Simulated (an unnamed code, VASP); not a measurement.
**One calculation of SiTeS, two programs**

The input INCAR:

```
PREC = Accurate
ENCUT = 520
EDIFF = 1E-6
ISMEAR = 0
SIGMA = 0.1
LREAL = False
LASPH = True
NELM = 60
ALGO = Normal
ISIF = 2
LWAVE = False
LCHARG = True
GGA = PE
LELF = True
LVHAR = True
NBANDS = 15
```

KPOINTS

```
Automatic mesh
0
Gamma
  4 4 4
```

Contents of POSCAR:

```
SiTeS
1.0
    4.7535436900      0.0000000000      0.0000000000
    0.0000000000      4.7535436900      0.0000000000
    0.0000000000      0.0000000000      3.8231095900
Si Te S
1 1 1
Direct
    0.0000000000      0.0000000000      0.7147431300
    0.5000000000      0.5000000000      0.0401698500
    0.5000000000      0.5000000000      0.5551777400
```

Input for the unnamed code:

```yaml
crystal:
  lattice:
    - [4.75354369, 0.0, 0.0]
    - [0.0, 4.75354369, 0.0]
    - [0.0, 0.0, 3.82310959]
  atoms:
    - { symbol: Si, position: [0.0, 0.0, 0.71474313] }
    - { symbol: Te, position: [0.5, 0.5, 0.04016985] }
    - { symbol: S, position: [0.5, 0.5, 0.55517774] }
basis:
  ecutwfc: 420
kpoints:
  mp_grid: { grid: [4, 4, 4] }
hamiltonian:
  xc: pbe
scf:
  occupations: { method: gaussian, width: 0.1 }
  lower_state_search: "off"
output:
  forces: true
  stress: true
  eigenvalues: true
```

Alike in both runs: task single point; functional PBE; k mesh 4 × 4 × 4; occupations gaussian, width 0.1 eV; no spin polarisation.

```csv
,VASP,unnamed code
version,VASP 6.6.1,unnamed code
potentials or method,"VASP PAW PBE potentials, release 64 (Si, Te, S)","scalar-relativistic, plane waves, PAW"
plane-wave cutoff (eV),520,420
valence electrons in the cell,16,26
```

The unnamed code gave:

```
gap on the k mesh at the Fermi level (eV) : none
rms of the force components (eV/Å)        : 4.546
```

Problem. Estimate VASP's values.

Solution. gap on the k mesh at the Fermi level (eV): none; rms of the force components (eV/Å): 4.660.

Atom by atom the forces differ by 0.114 eV/Å (rms over components). A gap of «none» marks a metal or a gap that the smearing closes. With one functional, cell and mesh, what is left measures potentials, basis and numerics. VASP's potentials hold 16 valence electrons a cell and the unnamed code's 26, so a difference there can come from the potentials and not from the codes.

The k mesh is coarse, so the values compare programs but aren't converged. Spin-orbit coupling is off throughout.

How long it took:

- unnamed code: 6.2 s of wall time on 1 thread of an Intel Xeon at 2.5 GHz (Skylake/Cascade Lake), started by `dft run input.yaml --threads 1 --pin off --max-ram 2560MiB --backend cpu --events-out ev --progress --plain --runs-dir out`.

Each run was timed once on a shared host, so it is rough. A time includes anything else that the run computed. The unnamed code was a development build. These times show the scale of the cost.
